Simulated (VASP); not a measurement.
# P in VASP: notebook

Aim: see how the results for P move with the level of theory and the settings. Levels: PBEsol, r2SCAN. Tasks: single point.

Program: VASP 6.6.1. These are calculated values, not measurements. Logs are shortened: lines on timing, memory, paths and dates and some standing lists are left out, and cuts for length are marked.

### 1 The cell of the first run

The cell holds a slab with vacuum, 4 atoms: a = 3.285 Å, b = 4.433 Å, c = 18.000 Å, α = 90.00°, β = 90.00°, γ = 90.00°.

### 2 Single point, PBEsol

INCAR reads:

```
  ALGO = Normal
  EDIFF = 1E-6
  ENCUT = 400
  GGA = PS
  GGA_COMPAT = False
  ISIF = 2
  ISMEAR = -1
  LASPH = True
  LCHARG = False
  LREAL = False
  LWAVE = False
  NBANDS = 18
  NELM = 120
  NELMDL = -8
  PREC = Accurate
  SIGMA = 0.05
```

KPOINTS reads:

```
k-points
0
Gamma
  9 9 1
```

POSCAR reads:

```
P
1.0
    3.2852070000      0.0000000000      0.0000000000
    0.0000000000      4.4326900000      0.0000000000
    0.0000000000      0.0000000000     18.0000000000
P
4
Direct
    0.0000000000      0.0824850000      0.5587670000
    0.5000000000      0.4175160000      0.5587670000
    0.0000000000      0.9175160000      0.4412330000
    0.5000000000      0.5824850000      0.4412330000
```

Potentials or basis: VASP PAW PBE potentials, release 64 (P).

On the command line:

```sh
$ cat potpaw_PBE.64/P/POTCAR > POTCAR
$ mpirun -np 1 vasp_std > vasp.out
```

OUTCAR:

```text
EDIFF = 1E-6
   ENCUT = 400
   GGA = PS
   ISIF = 2
   ISMEAR = -1
   LASPH = True
   LREAL = False
   NELM = 120
   NELMDL = -8
   PREC = Accurate

 ion  position               nearest neighbor table
   1  0.000  0.082  0.559-   2 2.21   2 2.21   3 2.24
   2  0.500  0.418  0.559-   1 2.21   1 2.21   4 2.24
   3  0.000  0.918  0.441-   4 2.21   4 2.21   1 2.24
   4  0.500  0.582  0.441-   3 2.21   3 2.21   2 2.24

  LATTYP: Found a simple orthorhombic cell.
 ALAT       =     3.2852070000
 B/A-ratio  =     1.3492878835
 C/A-ratio  =     5.4791067960

  Lattice vectors:

 A1 = (   3.2852070000,   0.0000000000,   0.0000000000)
 A2 = (   0.0000000000,   4.4326900000,   0.0000000000)
 A3 = (   0.0000000000,   0.0000000000,  18.0000000000)

Analysis of symmetry for initial positions (statically):
=====================================================================
 Subroutine PRICEL returns:
 Original cell was already a primitive cell.

 Routine SETGRP: Setting up the symmetry group for a
 simple orthorhombic supercell.

 Subroutine GETGRP returns: Found  8 space group operations
 (whereof  4 operations were pure point group operations)
 out of a pool of  8 trial point group operations.

The static configuration has the point symmetry C_2h.
 The point group associated with its full space group is D_2h.

Analysis of symmetry for dynamics (positions and initial velocities):
=====================================================================
 Subroutine PRICEL returns:
 Original cell was already a primitive cell.

 Routine SETGRP: Setting up the symmetry group for a
 simple orthorhombic supercell.

 Subroutine GETGRP returns: Found  8 space group operations
 (whereof  4 operations were pure point group operations)
 out of a pool of  8 trial point group operations.

The dynamic configuration has the point symmetry C_2h.
 The point group associated with its full space group is D_2h.

 Subroutine INISYM returns: Found  8 space group operations
 (whereof  4 operations are pure point group operations),
 and found     1 'primitive' translations

----------------------------------------------------------------------------------------

                                     Primitive cell

  volume of cell :     262.1215

  direct lattice vectors                    reciprocal lattice vectors
     3.285207000  0.000000000  0.000000000     0.304394822  0.000000000  0.000000000
     0.000000000  4.432690000  0.000000000     0.000000000  0.225596647  0.000000000
     0.000000000  0.000000000 18.000000000     0.000000000  0.000000000  0.055555556

  length of vectors
     3.285207000  4.432690000 18.000000000     0.304394822  0.225596647  0.055555556

  position of ions in fractional coordinates (direct lattice)
     0.000000000  0.082485000  0.558767000
     0.500000000  0.417516000  0.558767000
     0.000000000  0.917516000  0.441233000
     0.500000000  0.582485000  0.441233000

  ion indices of the primitive-cell ions
   primitive index   ion index
                 1           1
                 2           2
                 3           3
                 4           4

----------------------------------------------------------------------------------------

 KPOINTS: k-points

Automatic generation of k-mesh.
 Grid dimensions read from file:
 generate k-points for:    9    9    1

 Generating k-lattice:

  Cartesian coordinates                     Fractional coordinates (reciprocal lattice)
     0.033821647  0.000000000  0.000000000     0.111111111  0.000000000  0.000000000
     0.000000000  0.025066294  0.000000000     0.000000000  0.111111111  0.000000000
     0.000000000  0.000000000  0.055555556     0.000000000  0.000000000  1.000000000

  Length of vectors
     0.033821647  0.025066294  0.055555556

  Shift w.r.t. Gamma in fractional coordinates (k-lattice)
     0.000000000  0.000000000  0.000000000

 Subroutine IBZKPT returns following result:
 ===========================================

 Found     25 irreducible k-points:

 Following reciprocal coordinates:
            Coordinates               Weight
  0.000000  0.000000  0.000000      1.000000
  0.111111  0.000000  0.000000      2.000000
  0.222222  0.000000  0.000000      2.000000
  0.333333  0.000000  0.000000      2.000000
  0.444444  0.000000  0.000000      2.000000
  0.000000  0.111111  0.000000      2.000000
[... 16 lines left out ...]
  0.222222  0.444444  0.000000      4.000000
  0.333333  0.444444  0.000000      4.000000
   k-points           NKPTS =     25   k-points in BZ     NKDIM =     25   number of bands    NBANDS=     18
   number of dos      NEDOS =    301   number of ions     NIONS =      4
   total plane-waves  NPLWV =  86400
   dimension x,y,z NGX =    24 NGY =   30 NGZ =  120
   dimension x,y,z NGXF=    48 NGYF=   60 NGZF=  240
   ions per type =               4
   NGX,Y,Z   is equivalent  to a cutoff of  12.15, 11.25, 11.08 a.u.
   NGXF,Y,Z  is equivalent  to a cutoff of  24.29, 22.50, 22.17 a.u.
 SYSTEM =  unknown system
   PREC   = accura    normal or accurate (medium, high low for compatibility)
   ISTART =      0    job   : 0-new  1-cont  2-samecut
   ICHARG =      2    charge: 1-file 2-atom 10-const
   ISPIN  =      1    spin polarized calculation?
   LNONCOLLINEAR =      F non collinear calculations
   LSORBIT =      F    spin-orbit coupling
   LASPH  =      T    aspherical Exc in radial PAW
   ENCUT  =  400.0 eV  29.40 Ry    5.42 a.u.   5.36  7.23 29.35*2*pi/ulx,y,z
   NELM   =    120;   NELMIN=  2; NELMDL= -8     # of ELM steps
   EDIFF  = 0.1E-05   stopping-criterion for ELM
   LREAL  =      F    real-space projection
   EDIFFG = 0.1E-04   stopping-criterion for IOM
   NSW    =      0    number of steps for IOM
   IBRION =     -1    ionic relax: 0-MD 1-quasi-New 2-CG
   NFREE  =      0    steps in history (QN), initial steepest desc. (CG)
   ISIF   =      2    stress and relaxation
   ISYM   =      2    0-nonsym 1-usesym 2-fastsym
   POTIM  = 0.5000    time-step for ionic-motion
   TEBEG  =    0.0;   TEEND  =   0.0 temperature during run
   PSTRESS=    0.0 pullay stress
   NELECT =      20.0000    total number of electrons
   NUPDOWN=      -1.0000    fix difference up-down
   EMIN   =  10.00;   EMAX   =-10.00  energy-range for DOS
   EFERMI =   0.00;   METHOD = LEGACY
   ISMEAR =    -1;   SIGMA  =   0.05  broadening in eV -4-tet -1-fermi 0-gaus
   EFERMI_NEDOS =   21; number of points for ismear=-14 and -15
   IALGO  =     38    algorithm
   IMIX   =      4    mixing-type and parameters
     AMIX     =   0.40;   BMIX     =  1.00
     AMIX_MAG =   1.60;   BMIX_MAG =  1.00
  volume/ion in A,a.u.               =      65.53       442.22
  Fermi-wavevector in a.u.,A,eV,Ry     =   0.694359  1.312148  6.559834  0.482134
  Thomas-Fermi vector in A             =   1.776830
   LORBIT       =      0    0 simple, 1 ext, 2 COOP (PROOUT), +10 PAW based schemes
   GGA     = PS    functional components
   LHFCALC =     F    Hartree Fock is set to
   AEXX    =    0.0000 exact exchange contribution
   IVDW    =     0    specifies the selected vdW correction
   LEPSILON=     F    determine dielectric tensor
   LRPA    =     F    only Hartree local field effects (RPA)
 non-spin polarized calculation
  energy-cutoff  :      400.00
  volume of cell :      262.12
 maximum number of plane-waves:      4812
 NGX is ok and might be reduce to    24

 number of electron      20.0000002 magnetization

 Free energy of the ion-electron system (eV)
  ---------------------------------------------------
  ext. energy  EPLUGINS =         0.00000000
  ---------------------------------------------------
  free energy    TOTEN  =       -22.84283412 eV

  energy without entropy =      -22.84280679  energy(sigma->0) =      -22.84282046

 E-fermi :  -1.3806     XC(G=0):  -3.4565

 val. band max:       -1.7514297401   @ k =   0.0000   0.0000   0.0000
 cond. band min:      -1.0413007471   @ k =   0.0000   0.0000   0.0000
 fundamental gap:      0.7101289930
 Fermi energy:        -1.3806392227

 k-point     1 :       0.0000    0.0000    0.0000
  band No.  band energies     occupation
      1     -16.9790      2.00000
      2     -14.3259      2.00000
      3     -10.7943      2.00000
      4      -7.6057      2.00000
      5      -6.5511      2.00000
      6      -6.2667      2.00000
[... 10 lines left out ...]
     17       3.7693      0.00000
     18       4.2599      0.00000

 k-point     2 :       0.1111    0.0000    0.0000
  band No.  band energies     occupation
      1     -16.8297      2.00000
      2     -14.1709      2.00000
      3     -10.8792      2.00000
      4      -7.4882      2.00000
      5      -6.4360      2.00000
      6      -6.4167      2.00000
[... 10 lines left out ...]
     17       3.6867      0.00000
     18       3.9485      0.00000

 k-point     3 :       0.2222    0.0000    0.0000
  band No.  band energies     occupation
      1     -16.3853      2.00000
      2     -13.7076      2.00000
      3     -11.3021      2.00000
      4      -7.4247      2.00000
      5      -7.1575      2.00000
      6      -6.9566      2.00000
[... 10 lines left out ...]
     17       3.3933      0.00000
     18       3.7739      0.00000

 k-point     4 :       0.3333    0.0000    0.0000
  band No.  band energies     occupation
      1     -15.6576      2.00000
      2     -12.9413      2.00000
      3     -12.2609      2.00000
      4      -9.0099      2.00000
      5      -7.1801      2.00000
      6      -6.7160      2.00000
[... 375 lines left out ...]
      4     -10.0138      2.00000
      5      -5.6589      2.00000
      6      -5.2805      2.00000
[... 10 lines left out ...]
     17       4.2966      0.00000
     18       4.6663      0.00000

 k-point    23 :       0.2222    0.4444    0.0000
  band No.  band energies     occupation
      1     -15.4008      2.00000
      2     -14.9276      2.00000
      3     -10.4748      2.00000
      4      -9.9044      2.00000
      5      -7.1935      2.00000
      6      -6.8572      2.00000
[... 10 lines left out ...]
     17       4.3238      0.00000
     18       4.6577      0.00000

 k-point    24 :       0.3333    0.4444    0.0000
  band No.  band energies     occupation
      1     -14.7295      2.00000
      2     -14.2876      2.00000
      3     -10.8519      2.00000
      4     -10.3192      2.00000
      5      -7.8386      2.00000
      6      -7.5206      2.00000
[... 10 lines left out ...]
     17       4.9511      0.00000
     18       5.5277      0.00000

 [... further k-points ...]

------------------------ aborting loop because EDIFF is reached ----------------------------------------

  FORCE on cell =-STRESS in cart. coord.  units (eV):
  Direction    XX          YY          ZZ          XY          YZ          ZX
  --------------------------------------------------------------------------------------
  -------------------------------------------------------------------------------------
  Total       -0.0480004     -0.0547138     -0.0582019      0.0000000      0.0000000      0.0000000
  in kB       -0.2933950     -0.3344300     -0.3557499      0.0000000      0.0000000      0.0000000
  external PRESSURE =      -0.3278583 kB  Pullay stress =       0.0000000 kB

 VOLUME and BASIS-vectors are now :
 -----------------------------------------------------------------------------
  energy-cutoff  :      400.00
  volume of cell :      262.12
      direct lattice vectors                 reciprocal lattice vectors
     3.285207000  0.000000000  0.000000000     0.304394822  0.000000000  0.000000000
     0.000000000  4.432690000  0.000000000     0.000000000  0.225596647  0.000000000
     0.000000000  0.000000000 18.000000000     0.000000000  0.000000000  0.055555556

 POSITION                                       TOTAL-FORCE (eV/Angst)
 -----------------------------------------------------------------------------------
      0.00000      0.36563     10.05781         0.000000      0.016182     -0.012115
      1.64260      1.85072     10.05781         0.000000     -0.016182     -0.012115
      0.00000      4.06706      7.94219         0.000000     -0.016182      0.012115
      1.64260      2.58198      7.94219         0.000000      0.016182      0.012115
 -----------------------------------------------------------------------------------
    total drift:                               -0.000000     -0.000131     -0.000526

  FREE ENERGIE OF THE ION-ELECTRON SYSTEM (eV)
  ---------------------------------------------------
  free  energy   TOTEN  =       -22.8428341158 eV

  energy  without entropy=      -22.8428067947  energy(sigma->0) =      -22.84282046
```

Run time: 89 s. Hardware: 1 thread of Intel Xeon 8481C, shared host; peak memory 0.29 GiB.

Results:

```yaml
Free_energy: -22.8428 eV
Largest_force: 0.020 eV/Å
Band_gap_on_the_k_mesh: 0.71 eV
```

Forces in eV/Å, atoms in the order of the input:
```
P    0.000  0.016 -0.012
P    0.000 -0.016 -0.012
P    0.000 -0.016  0.012
P    0.000  0.016  0.012
```

Levels at points of the mesh, in eV from the valence-band top:
```
           k point  band 7  band 8  band 9  band 10  band 11  band 12  band 13  band 14
(0.00, 0.00, 0.00)   -3.47   -1.92   -1.74     0.00     0.71     1.51     2.73     3.47
```

Caveat: there is no dipole correction, which matters where the two faces differ; the PAW data sets were made with another functional, which shifts forces and pressure a little.

### 3 Single point, r2SCAN

POSCAR is that of step 2.

INCAR.step1 reads:

```
ALGO = Normal
EDIFF = 1E-5
ENCUT = 440
GGA = PE
GGA_COMPAT = False
ISMEAR = -1
LASPH = True
LCHARG = False
LREAL = False
LWAVE = True
NBANDS = 18
NELM = 120
NELMDL = -8
PREC = Accurate
SIGMA = 0.05
```

INCAR.step2 reads:

```
ALGO = Normal
EDIFF = 1E-6
ENCUT = 440
GGA_COMPAT = False
ISIF = 2
ISMEAR = -1
ISTART = 1
LASPH = True
LCHARG = True
LELF = True
LMIXTAU = True
LREAL = False
LVHAR = True
LWAVE = False
METAGGA = R2SCAN
NBANDS = 18
NELM = 120
PREC = Accurate
SIGMA = 0.05
```

KPOINTS is that of step 2.

Potentials or basis: VASP PAW PBE potentials, release 64 (P).

On the command line:

```sh
$ cat potpaw_PBE.64/P/POTCAR > POTCAR
$ cp INCAR.step1 INCAR
$ mpirun -np 1 vasp_std > vasp.out
$ cp INCAR.step2 INCAR
$ mpirun -np 1 vasp_std > vasp.out
```

Run time: 3.2 min. Hardware: 1 thread of Intel Xeon 8481C, shared host; peak memory 0.34 GiB.

The run converged. Its results:

```
Free energy            : -35.7513 eV
Largest force          : 0.331 eV/Å
Band gap on the k mesh : 0.93 eV
```

Forces in eV/Å, atoms in the order of the input:
```
P    0.000  0.325 -0.063
P    0.000 -0.325 -0.063
P    0.000 -0.325  0.063
P    0.000  0.325  0.063
```

Levels at points of the mesh, in eV from the valence-band top:
```csv
k point,band 7,band 8,band 9,band 10,band 11,band 12,band 13,band 14
"(0.00, 0.00, 0.00)",-3.67,-1.96,-1.88,0.00,0.93,1.89,3.10,3.72
```

Caveat: there is no dipole correction, which matters where the two faces differ; the PAW data sets were made with another functional, which shifts forces and pressure a little.
